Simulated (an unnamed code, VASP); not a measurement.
Al in VASP and in the unnamed code

```
Al
1.0
     2.79026    0.00000    0.00000
    -1.39513    2.41644    0.00000
     0.27888    0.00000    4.64792
Al
2
Direct
  0.66459 0.32918 0.75000
  0.33541 0.67082 0.25000
```

Change from the starting cell: shear of c along a, cell held, atoms relaxed: +6.0 %.

Alike in both runs: functional PBEsol; dispersion D3(BJ); k mesh 24 × 24 × 12; occupations gaussian, width 0.1 eV; no spin polarisation.

The unnamed code relaxed the structure, and its values are those at the end. VASP's run is a single point on that final structure, the one shown.

|  | VASP | unnamed code |
| --- | --- | --- |
| version | VASP 6.6.1 | unnamed code |
| potentials or method | VASP PAW PBE potentials, release 64 (Al) | scalar-relativistic, plane waves, PAW |
| plane-wave cutoff (eV) | 520 | 420 |
| valence electrons in the cell | 6 | 6 |

VASP gave:

| Item | Value |
| --- | --- |
| gap on the k mesh at the Fermi level (eV) | none |
| pressure (GPa) | 0.3 |
| rms of the force components (eV/Å) | 0.004 |

Q: Estimate the unnamed code's values.

A: gap on the k mesh at the Fermi level (eV): none; pressure (GPa): 0.2; rms of the force components (eV/Å): 0.004.

VASP's potentials were made for PBE, not for PBEsol. A gap of «none» marks a metal or a gap that the smearing closes. The unnamed code's warnings: stress scf threshold loose.

Cost of the runs:

|  | VASP | unnamed code |
| --- | --- | --- |
| wall time | not given | 80 s |
| run on | 1 core | 1 thread |
| processor | AMD EPYC 9R14 (Zen 4) | Arm Neoverse N1 |
| launch command | `mpirun -np 1 vasp_std > vasp.out` | `dft run input.yaml --threads 1 --pin off --max-ram 2560MiB --backend cpu --events-out ev --progress --plain --runs-dir out` |

Each time is that of a single run on a shared host, so it is rough. The unnamed code's time covers its whole relaxation, of 2 steps. The unnamed code was a development build.
